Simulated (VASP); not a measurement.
Here is a VASP 6.6.1 calculation.

Contents of POSCAR:

```
W
1.0
    0.0000000000      2.0300000000      2.0300000000
    2.0300000000      0.0000000000      2.0300000000
    2.0300000000      2.0300000000      0.0000000000
W
1
Direct
    0.0000000000      0.0000000000      0.0000000000
```

File INCAR.step1:

```
SYSTEM = W
  PREC = Accurate
  ENCUT = 450
  EDIFF = 1E-5
  ISMEAR = -1
  SIGMA = 0.05
  LREAL = .FALSE.
  LASPH = .TRUE.
  NELM = 120
  ALGO = Normal
  ISIF = 2
  LWAVE = .TRUE.
  LCHARG = .FALSE.
  GGA = PE
  NBANDS = 13
  GGA_COMPAT = .FALSE.
  KPAR = 8
```

INCAR.step2

```
SYSTEM = W
  PREC = Accurate
  ENCUT = 450
  EDIFF = 1E-6
  ISMEAR = -1
  SIGMA = 0.05
  LREAL = .FALSE.
  LASPH = .TRUE.
  NELM = 120
  ALGO = Normal
  ISIF = 2
  LWAVE = .FALSE.
  LCHARG = .FALSE.
  GGA = PE
  LHFCALC = .TRUE.
  AEXX = 1.0
  ALDAC = 0.0
  AGGAC = 0.0
  PRECFOCK = Normal
  ISTART = 1
  NBANDS = 13
  GGA_COMPAT = .FALSE.
  KPAR = 8
```

File KPOINTS:

```
Automatic mesh
0
G
  6 6 6
  0 0 0
```

Potentials or basis: VASP PAW PBE potentials, release 64 (W_sv).

Command:

```bash
$ cat potpaw_PBE.64/W_sv/POTCAR > POTCAR
$ cp INCAR.step1 INCAR
$ mpirun -np 8 vasp_std > vasp.out
$ cp INCAR.step2 INCAR
$ mpirun -np 8 vasp_std > vasp.out
```

Task: Predict the pressure.

Result: -3.8 GPa.

Task: Estimate the band gap on the k mesh.

Result: Zero (bands 7 and 8 overlap by 5.21 eV).

Caveat: the k points lie up to 0.45 Å⁻¹ apart, too coarse for converged energies and pressures of a metal; the PAW data sets were made with another functional, which shifts forces and pressure a little; spin-orbit coupling is left out, which moves the levels of the heavy elements.

Cost: the HF single point behind this took 6.5 min on 8 MPI ranks of Intel Xeon Platinum 8375C (Ice Lake). The host was shared, so the time is rough.
